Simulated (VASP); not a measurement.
# SiGe (Pmma) in VASP: single point with PBEsol

Aim: the single point of SiGe with PBEsol.

Everything below comes from runs of VASP 6.6.1. Logs are shortened: lines on timing, memory, paths and dates and some standing lists are left out, and cuts for length are marked.

## (1) The cell of the first run

Symmetry: Pmma, No. 51, orthorhombic system. The conventional cell has a = 3.921 Å, b = 3.921 Å, c = 5.545 Å, α = 90.00°, β = 90.00°, γ = 90.00°. Within 3.2 Å of Ge (site symmetry mm2) lie 2 Si at 2.40 Å and 2 Ge at 2.44 Å. Si (site symmetry mm2) has 2 Si at 2.37 Å and 2 Ge at 2.40 Å within 3.1 Å.

## (2) Single point, PBEsol

The input, INCAR:

```
SYSTEM = SiGe
PREC = Accurate ; ENCUT = 500
EDIFF = 1E-6 ; ISMEAR = 0
SIGMA = 0.02 ; LREAL = .FALSE.
LASPH = .TRUE. ; NELM = 120
ALGO = Normal ; ISIF = 2
LWAVE = .FALSE. ; LCHARG = .FALSE.
GGA = PS ; NBANDS = 26
GGA_COMPAT = .FALSE.
```

The input, KPOINTS:

```
Automatic mesh
0
G
  10 10 6
  0 0 0
```

The input, POSCAR:

```
SiGe
1.0
    0.0000000000     -2.7722500000     -2.7722500000
    0.0000000000      2.7722500000     -2.7722500000
    5.5445000000      0.0000000000      0.0000000000
Ge Si
2 2
Direct
    0.5000000000      0.5000000000      0.5057043545
    0.5000000000      0.0000000000      0.2442956455
    0.0000000000      0.0000000000     -0.0053468680
    0.0000000000      0.5000000000      0.7553468680
```

Potentials or basis: VASP PAW PBE potentials, release 64 (Ge_d, Si).

The run is started by

```sh
cat potpaw_PBE.64/Ge_d/POTCAR potpaw_PBE.64/Si/POTCAR > POTCAR
mpirun -np 1 vasp_std > vasp.out
```

OUTCAR:

```text
SYSTEM = SiGe
   PREC = Accurate
   ENCUT = 500
   EDIFF = 1E-6
   ISMEAR = 0
   LREAL = .FALSE.
   LASPH = .TRUE.
   NELM = 120
   ISIF = 2
   GGA = PS

 ion  position               nearest neighbor table
   1  0.500  0.500  0.506-   4 2.40   4 2.40   2 2.44   2 2.44
   2  0.500  0.000  0.244-   3 2.40   3 2.40   1 2.44   1 2.44
   3  0.000  0.000  0.995-   4 2.37   4 2.37   2 2.40   2 2.40
   4  0.000  0.500  0.755-   3 2.37   3 2.37   1 2.40   1 2.40

  LATTYP: Found a simple tetragonal cell.
 ALAT       =     3.9205535483
 C/A-ratio  =     1.4142135624

  Lattice vectors:

 A1 = (   0.0000000000,  -2.7722500000,  -2.7722500000)
 A2 = (   0.0000000000,   2.7722500000,  -2.7722500000)
 A3 = (   5.5445000000,   0.0000000000,   0.0000000000)

Analysis of symmetry for initial positions (statically):
=====================================================================
 Subroutine PRICEL returns:
 Original cell was already a primitive cell.

 Routine SETGRP: Setting up the symmetry group for a
 simple tetragonal supercell.

 Subroutine GETGRP returns: Found  8 space group operations
 (whereof  4 operations were pure point group operations)
 out of a pool of 16 trial point group operations.

The static configuration has the point symmetry C_2v.
 The point group associated with its full space group is D_2h.

Analysis of symmetry for dynamics (positions and initial velocities):
=====================================================================
 Subroutine PRICEL returns:
 Original cell was already a primitive cell.

 Routine SETGRP: Setting up the symmetry group for a
 simple tetragonal supercell.

 Subroutine GETGRP returns: Found  8 space group operations
 (whereof  4 operations were pure point group operations)
 out of a pool of 16 trial point group operations.

The dynamic configuration has the point symmetry C_2v.
 The point group associated with its full space group is D_2h.

 Subroutine INISYM returns: Found  8 space group operations
 (whereof  4 operations are pure point group operations),
 and found     1 'primitive' translations

----------------------------------------------------------------------------------------

                                     Primitive cell

  volume of cell :      85.2231

  direct lattice vectors                    reciprocal lattice vectors
     0.000000000 -2.772250000 -2.772250000     0.000000000 -0.180358914 -0.180358914
     0.000000000  2.772250000 -2.772250000     0.000000000  0.180358914 -0.180358914
     5.544500000  0.000000000  0.000000000     0.180358914  0.000000000  0.000000000

  length of vectors
     3.920553548  3.920553548  5.544500000     0.255066023  0.255066023  0.180358914

  position of ions in fractional coordinates (direct lattice)
     0.500000000  0.500000000  0.505704354
     0.500000000  0.000000000  0.244295646
     0.000000000  0.000000000  0.994653132
     0.000000000  0.500000000  0.755346868

  ion indices of the primitive-cell ions
   primitive index   ion index
                 1           1
                 2           2
                 3           3
                 4           4

----------------------------------------------------------------------------------------

 KPOINTS: Automatic mesh

Automatic generation of k-mesh.
 Grid dimensions read from file:
 generate k-points for:   10   10    6

 Generating k-lattice:

  Cartesian coordinates                     Fractional coordinates (reciprocal lattice)
     0.000000000 -0.018035891 -0.018035891     0.100000000  0.000000000  0.000000000
     0.000000000  0.018035891 -0.018035891     0.000000000  0.100000000  0.000000000
     0.030059819  0.000000000  0.000000000     0.000000000  0.000000000  0.166666667

  Length of vectors
     0.025506602  0.025506602  0.030059819

  Shift w.r.t. Gamma in fractional coordinates (k-lattice)
     0.000000000  0.000000000  0.000000000

 Subroutine IBZKPT returns following result:
 ===========================================

 Found    144 irreducible k-points:

 Following reciprocal coordinates:
            Coordinates               Weight
  0.000000  0.000000  0.000000      1.000000
  0.100000  0.000000  0.000000      2.000000
  0.000000  0.100000  0.000000      2.000000
  0.200000  0.000000  0.000000      2.000000
  0.000000  0.200000  0.000000      2.000000
  0.300000  0.000000  0.000000      2.000000
[... 16 lines left out ...]
 -0.200000  0.300000  0.000000      4.000000
  0.400000  0.200000  0.000000      4.000000
 [... further k-points ...]
   k-points           NKPTS =    144   k-points in BZ     NKDIM =    144   number of bands    NBANDS=     26
   number of dos      NEDOS =    301   number of ions     NIONS =      4
   total plane-waves  NPLWV =  36000
   dimension x,y,z NGX =    30 NGY =   30 NGZ =   40
   dimension x,y,z NGXF=    60 NGYF=   60 NGZF=   80
   ions per type =               2   2
   NGX,Y,Z   is equivalent  to a cutoff of  12.72, 12.72, 11.99 a.u.
   NGXF,Y,Z  is equivalent  to a cutoff of  25.44, 25.44, 23.99 a.u.
 SYSTEM =  SiGe
   PREC   = accura    normal or accurate (medium, high low for compatibility)
   ISTART =      0    job   : 0-new  1-cont  2-samecut
   ICHARG =      2    charge: 1-file 2-atom 10-const
   ISPIN  =      1    spin polarized calculation?
   LNONCOLLINEAR =      F non collinear calculations
   LSORBIT =      F    spin-orbit coupling
   LASPH  =      T    aspherical Exc in radial PAW
   ENCUT  =  500.0 eV  36.75 Ry    6.06 a.u.   7.15  7.15 10.11*2*pi/ulx,y,z
   NELM   =    120;   NELMIN=  2; NELMDL= -5     # of ELM steps
   EDIFF  = 0.1E-05   stopping-criterion for ELM
   LREAL  =      F    real-space projection
   EDIFFG = 0.1E-04   stopping-criterion for IOM
   NSW    =      0    number of steps for IOM
   IBRION =     -1    ionic relax: 0-MD 1-quasi-New 2-CG
   NFREE  =      0    steps in history (QN), initial steepest desc. (CG)
   ISIF   =      2    stress and relaxation
   ISYM   =      2    0-nonsym 1-usesym 2-fastsym
   POTIM  = 0.5000    time-step for ionic-motion
   TEBEG  =    0.0;   TEEND  =   0.0 temperature during run
   PSTRESS=    0.0 pullay stress
   NELECT =      36.0000    total number of electrons
   NUPDOWN=      -1.0000    fix difference up-down
   EMIN   =  10.00;   EMAX   =-10.00  energy-range for DOS
   EFERMI =   0.00;   METHOD = LEGACY
   ISMEAR =     0;   SIGMA  =   0.02  broadening in eV -4-tet -1-fermi 0-gaus
   EFERMI_NEDOS =   21; number of points for ismear=-14 and -15
   IALGO  =     38    algorithm
   IMIX   =      4    mixing-type and parameters
     AMIX     =   0.40;   BMIX     =  1.00
     AMIX_MAG =   1.60;   BMIX_MAG =  1.00
  volume/ion in A,a.u.               =      21.31       143.78
  Fermi-wavevector in a.u.,A,eV,Ry     =   1.228353  2.321251 20.529173  1.508852
  Thomas-Fermi vector in A             =   2.363282
   LORBIT       =      0    0 simple, 1 ext, 2 COOP (PROOUT), +10 PAW based schemes
   GGA     = PS    functional components
   LHFCALC =     F    Hartree Fock is set to
   AEXX    =    0.0000 exact exchange contribution
   IVDW    =     0    specifies the selected vdW correction
   LEPSILON=     F    determine dielectric tensor
   LRPA    =     F    only Hartree local field effects (RPA)
 non-spin polarized calculation
 Gauss-broadening in eV      SIGMA  =   0.02
  energy-cutoff  :      500.00
  volume of cell :       85.22
 maximum number of plane-waves:      2212
 NGX is ok and might be reduce to    30

 number of electron      36.0000027 magnetization

 Free energy of the ion-electron system (eV)
  ---------------------------------------------------
  ext. energy  EPLUGINS =         0.00000000
  ---------------------------------------------------
  free energy    TOTEN  =       -21.32378129 eV

  energy without entropy =      -21.32378129  energy(sigma->0) =      -21.32378129

 E-fermi :   5.4833     XC(G=0):  -9.8694

 val. band max:        5.3425286469   @ k =   0.0000   0.0000   0.0000
 cond. band min:       5.6281463443   @ k =   0.5000   0.5000   0.0000
 fundamental gap:      0.2856176974
 Fermi energy:         5.4833464747

 k-point     1 :       0.0000    0.0000    0.0000
  band No.  band energies     occupation
      1     -19.2094      2.00000
      2     -19.1238      2.00000
      3     -19.1099      2.00000
      4     -19.0784      2.00000
      5     -19.0647      2.00000
      6     -19.0145      2.00000
[... 18 lines left out ...]
     25      12.2330      0.00000
     26      13.5109      0.00000

 k-point     2 :       0.1000    0.0000    0.0000
  band No.  band energies     occupation
      1     -19.2094      2.00000
      2     -19.1230      2.00000
      3     -19.1099      2.00000
      4     -19.0787      2.00000
      5     -19.0651      2.00000
      6     -19.0148      2.00000
[... 18 lines left out ...]
     25      12.6461      0.00000
     26      13.0330      0.00000

 k-point     3 :       0.0000    0.1000    0.0000
  band No.  band energies     occupation
      1     -19.2100      2.00000
      2     -19.1252      2.00000
      3     -19.1018      2.00000
      4     -19.0795      2.00000
      5     -19.0659      2.00000
      6     -19.0120      2.00000
[... 18 lines left out ...]
     25      12.6369      0.00000
     26      12.8749      0.00000

 k-point     4 :       0.2000    0.0000    0.0000
  band No.  band energies     occupation
      1     -19.2093      2.00000
      2     -19.1208      2.00000
      3     -19.1097      2.00000
      4     -19.0794      2.00000
      5     -19.0660      2.00000
      6     -19.0158      2.00000
[... 18 lines left out ...]
     25      12.3307      0.00000
     26      13.3174      0.00000
[... 496 lines left out ...]
      1     -19.2086      2.00000
      2     -19.1253      2.00000
      3     -19.0840      2.00000
      4     -19.0813      2.00000
      5     -19.0716      2.00000
      6     -19.0078      2.00000
[... 18 lines left out ...]
     25      10.8262      0.00000
     26      11.1441      0.00000

 k-point    23 :      -0.2000    0.3000    0.0000
  band No.  band energies     occupation
      1     -19.2023      2.00000
      2     -19.1378      2.00000
      3     -19.0850      2.00000
      4     -19.0749      2.00000
      5     -19.0575      2.00000
      6     -18.9983      2.00000
[... 18 lines left out ...]
     25      11.0184      0.00000
     26      11.0790      0.00000

 k-point    24 :       0.4000    0.2000    0.0000
  band No.  band energies     occupation
      1     -19.2084      2.00000
      2     -19.1234      2.00000
      3     -19.0848      2.00000
      4     -19.0812      2.00000
      5     -19.0726      2.00000
      6     -19.0086      2.00000
[... 18 lines left out ...]
     25      11.8536      0.00000
     26      12.8700      0.00000

 [... further k-points ...]

------------------------ aborting loop because EDIFF is reached ----------------------------------------

  FORCE on cell =-STRESS in cart. coord.  units (eV):
  Direction    XX          YY          ZZ          XY          YZ          ZX
  --------------------------------------------------------------------------------------
  -------------------------------------------------------------------------------------
  Total       -0.0704177     -0.0428078     -0.0428078      0.0000000      0.0399331      0.0000000
  in kB       -1.3238401     -0.8047775     -0.8047775      0.0000000      0.7507341      0.0000000
  external PRESSURE =      -0.9777984 kB  Pullay stress =       0.0000000 kB

 VOLUME and BASIS-vectors are now :
 -----------------------------------------------------------------------------
  energy-cutoff  :      500.00
  volume of cell :       85.22
      direct lattice vectors                 reciprocal lattice vectors
     0.000000000 -2.772250000 -2.772250000     0.000000000 -0.180358914 -0.180358914
     0.000000000  2.772250000 -2.772250000     0.000000000  0.180358914 -0.180358914
     5.544500000  0.000000000  0.000000000     0.180358914  0.000000000  0.000000000

 POSITION                                       TOTAL-FORCE (eV/Angst)
 -----------------------------------------------------------------------------------
      2.80388      0.00000     -2.77225        -0.000589      0.000000     -0.000000
      1.35450     -1.38613     -1.38613         0.000589     -0.000000      0.000000
      5.51485      0.00000      0.00000         0.012006     -0.000000      0.000000
      4.18802      1.38613     -1.38613        -0.012006     -0.000000      0.000000
 -----------------------------------------------------------------------------------
    total drift:                               -0.000000     -0.000000      0.000000

  FREE ENERGIE OF THE ION-ELECTRON SYSTEM (eV)
  ---------------------------------------------------
  free  energy   TOTEN  =       -21.3237812947 eV

  energy  without entropy=      -21.3237812947  energy(sigma->0) =      -21.32378129
```

It took 5.7 min on 1 thread of Oxide Virtual Turin-like, shared host; peak memory 0.33 GiB.

Results:

```
Free energy            : -21.3238 eV
Pressure               : -0.1 GPa
Largest force          : 0.012 eV/Å
Band gap on the k mesh : 0.29 eV (least direct gap 0.49 eV)
```

Forces in eV/Å, atoms in the order of the input:
```
Ge  -0.001  0.000  0.000
Ge   0.001  0.000  0.000
Si   0.012  0.000  0.000
Si  -0.012  0.000  0.000
```

Caveat: semilocal functionals underestimate gaps, and a narrow one can read as zero; the PAW data sets were made with another functional, which shifts forces and pressure a little.
